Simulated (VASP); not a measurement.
GaAs: single point with r2SCAN

The system is GaAs.

```
Ga As
1.0
     0.04076    2.83135    2.83135
     2.83135    0.04076    2.83135
     2.83135    2.83135    0.04076
Ga As
1 1
Direct
  0.00098 0.00098 0.00098
  0.24902 0.24902 0.24902
```

This cell differs from its parent crystal: epitaxial 111 strain -1.5%.

```json
{
 "Program": "VASP 6.6.1",
 "Task": "single point",
 "Functional": "r2SCAN",
 "Potentials or basis": "VASP PAW PBE potentials, release 64 (Ga_d, As)",
 "Cutoff": "520 eV",
 "k mesh": "8 × 8 × 8",
 "Occupations": "gaussian, width 0.01 eV",
 "Spin": "no spin polarisation",
 "Dipole correction": "no",
 "Further INCAR settings": "ALGO = Normal; EDIFF = 1e-07; NBANDS = 16"
}
```

* Pressure: 1.9 GPa
* Largest force: 0.004 eV/Å
* Band gap on the k mesh: 1.05 eV, direct

Forces in eV/Å, atoms in the order of the input:
```
Ga  -0.002 -0.002 -0.002
As   0.002  0.002  0.002
```

Stress tensor (GPa, compression positive):
```
 1.94 -0.93 -0.93
-0.93  1.94 -0.93
-0.93 -0.93  1.94
```

Levels at points of the mesh, in eV from the valence-band top:
```
           k point  band 5  band 6  band 7  band 8  band 9  band 10  band 11  band 12  band 13  band 14
(0.00, 0.00, 0.00)  -15.23  -13.40   -0.19    0.00    0.00     1.05     3.85     4.06     4.06     8.26
(0.50, 0.00, 0.00)  -15.23  -11.46   -6.96   -1.36   -1.26     1.27     4.86     4.94     8.21    11.22
(0.50, 0.50, 0.00)  -15.22  -10.69   -7.14   -2.99   -2.81     1.61     1.94    10.89    10.91    11.91
(0.50, 0.50, 0.50)  -15.23  -11.58   -7.02   -1.16   -1.16     1.58     5.04     5.04     8.38    11.09
```

Wall time 6.9 min on 1 thread of AMD EPYC 7R43 64-Core Processor (Zen 3) (shared host), peak memory 0.17 GiB.

Caveat: the cell differs from its parent crystal (epitaxial 111 strain -1.5%); the PAW data sets were made with another functional, which shifts forces and pressure a little. A k mesh can miss the band edges.
